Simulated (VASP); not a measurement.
# PtSe2 (P-3m1) in VASP: a series of runs, part 2 of 2

VASP 6.6.1.

## Step 4: Single point, PBE+D4 (19.35 Å³/atom)

This run uses another cell than the first one, of 19.35 Å³/atom.

INCAR

```
SYSTEM = PtSe2
PREC = Accurate ; ENCUT = 500
EDIFF = 1E-6 ; ISMEAR = 0
SIGMA = 0.05 ; LREAL = .FALSE.
LASPH = .TRUE. ; NELM = 120
ALGO = Normal ; ISIF = 2
LWAVE = .FALSE. ; LCHARG = .FALSE.
GGA = PE ; IVDW = 13
NBANDS = 18 ; GGA_COMPAT = .FALSE.
```

KPOINTS

```
regular mesh
0
G
  8 8 6
  0 0 0
```

POSCAR

```
PtSe2
1.0
    3.7652504231      0.0000000001      0.0000000000
   -1.8826252116      3.2608025180      0.0000000000
    0.0000000000      0.0000000000      4.7285313685
Pt Se
1 2
Direct
    0.0000000000      0.0000000000      0.0000000000
    0.3333333333      0.6666666667      0.2697946945
    0.6666666667      0.3333333333      0.7302053055
```

Potentials or basis: VASP PAW PBE potentials, release 64 (Pt, Se).

Command:

```
$ cat potpaw_PBE.64/Pt/POTCAR potpaw_PBE.64/Se/POTCAR > POTCAR
$ mpirun -np 1 vasp_std > vasp.out
```

OUTCAR:

```text
SYSTEM = PtSe2
   PREC = Accurate
   ENCUT = 500
   EDIFF = 1E-6
   ISMEAR = 0
   LREAL = .FALSE.
   LASPH = .TRUE.
   NELM = 120
   ISIF = 2
   GGA = PE
   IVDW = 13

 ion  position               nearest neighbor table
   1  0.000  0.000  0.000-   2 2.52   3 2.52   3 2.52   2 2.52   3 2.52   2 2.52
   2  0.333  0.667  0.270-   1 2.52   1 2.52   1 2.52
   3  0.667  0.333  0.730-   1 2.52   1 2.52   1 2.52

  LATTYP: Found a hexagonal cell.
 ALAT       =     3.7652504231
 C/A-ratio  =     1.2558344963

  Lattice vectors:

[... 696 lines left out ...]
  DFT-D4 for vdW energy calculation

  Edisp (eV):   -1.57556

  FORCE on cell =-STRESS in cart. coord.  units (eV):
  Direction    XX          YY          ZZ          XY          YZ          ZX
  --------------------------------------------------------------------------------------
  -------------------------------------------------------------------------------------
  Total       0.52958     0.52958     0.53552     0.00000     0.00000    -0.00000
  in kB      14.61496    14.61496    14.77901     0.00000     0.00000    -0.00000
  external pressure =       14.67 kB  Pullay stress =        0.00 kB

 VOLUME and BASIS-vectors are now :
 -----------------------------------------------------------------------------
  energy-cutoff  :      500.00
  volume of cell :       58.06
      direct lattice vectors                 reciprocal lattice vectors
     3.765250423  0.000000000  0.000000000     0.265586585  0.153336486  0.000000000
    -1.882625212  3.260802518  0.000000000    -0.000000000  0.306672972  0.000000000
     0.000000000  0.000000000  4.728531368     0.000000000  0.000000000  0.211482154

 POSITION                                       TOTAL-FORCE (eV/Angst)
 -----------------------------------------------------------------------------------
      0.00000      0.00000      0.00000         0.000000      0.000000      0.000000
     -0.00000      2.17387      1.27573         0.000000     -0.000000      0.006299
      1.88263      1.08693      3.45280        -0.000000      0.000000     -0.006299
 -----------------------------------------------------------------------------------
    total drift:                               -0.000000     -0.000000      0.000000

  FREE ENERGIE OF THE ION-ELECTRON SYSTEM (eV)
  ---------------------------------------------------
  free  energy   TOTEN  =       -15.7375047632 eV

  energy  without entropy=      -15.7368139292  energy(sigma->0) =      -15.73715935
```

Run time: 44 s. Hardware: 1 thread of Intel Xeon 8481C, shared host; peak memory 0.2 GiB.

Results:

| Property | Result |
| --- | --- |
| Free energy | -15.7375 eV |
| Pressure | 1.5 GPa |
| Largest force | 0.006 eV/Å |
| Band gap on the k mesh | zero (bands 11 and 12 overlap by 0.92 eV) |
| Dispersion energy per atom | -0.525 eV |

Forces on the atoms (eV/Å):
```
Pt   0.000  0.000  0.000
Se   0.000  0.000  0.006
Se   0.000  0.000 -0.006
```

Levels at points of the mesh, in eV from the Fermi level:
| k point | band 8 | band 9 | band 10 | band 11 | band 12 | band 13 | band 14 | band 15 |
| --- | --- | --- | --- | --- | --- | --- | --- | --- |
| (0.00, 0.00, 0.00) | -2.46 | -1.00 | -1.00 | 0.89 | 0.98 | 0.98 | 3.28 | 4.21 |
| (0.50, 0.00, 0.00) | -3.60 | -3.32 | -3.26 | -2.92 | 0.49 | 2.63 | 5.17 | 6.25 |
| (0.00, 0.00, 0.50) | -2.91 | -1.81 | -1.81 | -1.69 | 2.42 | 2.42 | 5.07 | 6.53 |
| (0.50, 0.00, 0.50) | -3.34 | -3.07 | -2.55 | -1.04 | 0.53 | 1.52 | 4.97 | 5.13 |

Caveat: spin-orbit coupling is left out, which moves the levels of the heavy elements.

## Step 5: Single point, PBE+D4 (20.54 Å³/atom)

This run uses another cell than the first one, of 20.54 Å³/atom.

INCAR

```
PREC = Accurate ; ENCUT = 500
EDIFF = 1E-6 ; ISMEAR = 0
SIGMA = 0.05 ; LREAL = F
LASPH = T ; NELM = 120
ALGO = Normal ; ISIF = 2
LWAVE = F ; LCHARG = T
GGA = PE ; IVDW = 13
LELF = T ; LVHAR = T
NBANDS = 18 ; GGA_COMPAT = F
```

KPOINTS

```
regular mesh
0
Gamma
  8 8 6
```

POSCAR

```
PtSe2
1.0
    3.7862849054      0.0000000001      0.0000000000
   -1.8931424528      3.2790189140      0.0000000000
    0.0000000000      0.0000000000      4.9624333848
Pt Se
1 2
Direct
    0.0000000000      0.0000000000      0.0000000000
    0.3333333333      0.6666666667      0.2588490793
    0.6666666667      0.3333333333      0.7411509207
```

Command:

```
$ cat potpaw_PBE.64/Pt/POTCAR potpaw_PBE.64/Se/POTCAR > POTCAR
$ mpirun -np 1 vasp_std > vasp.out
```

Wall time 39 s (1 thread of Intel Xeon 8481C, shared host); peak memory 0.21 GiB.

Results (log left out):

- Free energy: -15.7283 eV
- Pressure: -1.9 GPa
- Largest force: 0.005 eV/Å
- Band gap on the k mesh: zero (bands 11 and 12 overlap by 0.60 eV)
- Dispersion energy per atom: -0.495 eV

Forces in eV/Å, atoms in the order of the input:
```
Pt   0.000  0.000  0.000
Se   0.000  0.000  0.005
Se   0.000  0.000 -0.005
```

Stress tensor (GPa, compression positive):
```
-1.98  0.00  0.00
 0.00 -1.98  0.00
 0.00  0.00 -1.89
```

Levels at points of the mesh, in eV from the Fermi level:
| k point | band 7 | band 8 | band 9 | band 10 | band 11 | band 12 | band 13 | band 14 | band 15 | band 16 |
| --- | --- | --- | --- | --- | --- | --- | --- | --- | --- | --- |
| (0.00, 0.00, 0.00) | -3.78 | -2.48 | -1.05 | -1.05 | 0.58 | 1.16 | 1.16 | 3.48 | 3.92 | 7.24 |
| (0.50, 0.00, 0.00) | -3.69 | -3.55 | -3.32 | -3.26 | -2.91 | 0.51 | 2.29 | 4.79 | 5.95 | 7.00 |
| (0.00, 0.00, 0.50) | -3.82 | -2.88 | -1.75 | -1.61 | -1.61 | 2.18 | 2.18 | 4.88 | 6.20 | 6.61 |
| (0.50, 0.00, 0.50) | -3.36 | -3.34 | -3.08 | -2.66 | -1.21 | 0.72 | 1.35 | 4.62 | 4.86 | 7.45 |

Caveat: spin-orbit coupling is left out, which moves the levels of the heavy elements.

## Step 6: Summary

| level | cell | gap on the mesh (eV) | pressure (GPa) | largest force (eV/Å) |
| --- | --- | --- | --- | --- |
| PBE+D4 | a = 3.779, b = 3.779, c = 4.874 Å, angles 90.0, 90.0, 120.0°, 3 atoms, atomic positions A | none | -0.9 | 0.01 |
| RPBE+D4 | a = 3.770, b = 3.770, c = 4.746 Å, angles 90.0, 90.0, 120.0°, 3 atoms, atomic positions B | none | -1.6 | 0.01 |
| PBE+D4 | a = 3.765, b = 3.765, c = 4.729 Å, angles 90.0, 90.0, 120.0°, 3 atoms, atomic positions C | none | 1.5 | 0.01 |
| PBE+D4 | a = 3.786, b = 3.786, c = 4.962 Å, angles 90.0, 90.0, 120.0°, 3 atoms, atomic positions D | none | -1.9 | - |

Alike in all rows: task single point; potentials or basis VASP PAW PBE potentials, release 64 (Pt, Se); no spin polarisation; k mesh 8 × 8 × 6; cutoff (eV) 500; smearing gaussian 0.05 eV.

Caveats: spin-orbit coupling is left out, which moves the levels of the heavy elements; the dispersion term is far too large for a dense solid, which distorts pressure and volume (at least some runs); the PAW data sets were made with another functional, which shifts forces and pressure a little (at least some runs).

Total energies depend on the potentials used, so only differences within one code and one set of settings carry meaning.
